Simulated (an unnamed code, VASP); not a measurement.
## PbSe in VASP and in the unnamed code

```xyz
2
Lattice="0.0000 3.1092 3.1092 3.1092 0.0000 3.1092 3.1092 3.1092 0.0000" Properties=species:S:1:pos:R:3 pbc="T T T"
Pb    0.0000    0.0000    0.0000
Se    3.1092    3.1092    3.1092
```

Alike in both runs: task single point; functional HSE06; k mesh 6 × 6 × 6; no spin polarisation.

```csv
,VASP,unnamed code
version,VASP 6.6.1,unnamed code
potentials or method,"VASP PAW PBE potentials, release 64 (Pb_d, Se)","scalar-relativistic, plane waves, PAW"
plane-wave cutoff (eV),400,420
occupations,"gaussian, width 0.01 eV",fixed
valence electrons in the cell,20,30
```

|  | VASP | unnamed code | unnamed code less VASP |
| --- | --- | --- | --- |
| gap on the k mesh at the Fermi level (eV) | 0.87 | 0.86 | -0.013 |
| least direct gap on the mesh (eV) | 0.87 | 0.86 | -0.013 |
| pressure (GPa) | -1.2 | -1.1 | +0.10 |

VASP's potentials hold 20 valence electrons a cell and the unnamed code's 30, so a difference there can come from the potentials and not from the codes. The unnamed code's warnings: stress exchange threshold loose, stress scf threshold loose.

Spin-orbit coupling is off throughout.

Time and hardware:

- unnamed code: 183 s of wall time on 4 threads of an AMD EPYC (Zen 3), started by `dft run input.yaml --threads 4 --pin off --max-ram 10240MiB --backend cpu --events-out ev --progress --plain --runs-dir out`.

Each run was timed once on a shared host, so it is rough. A run may also have computed things that aren't shown. The unnamed code was a development build. These times show the scale of the cost.
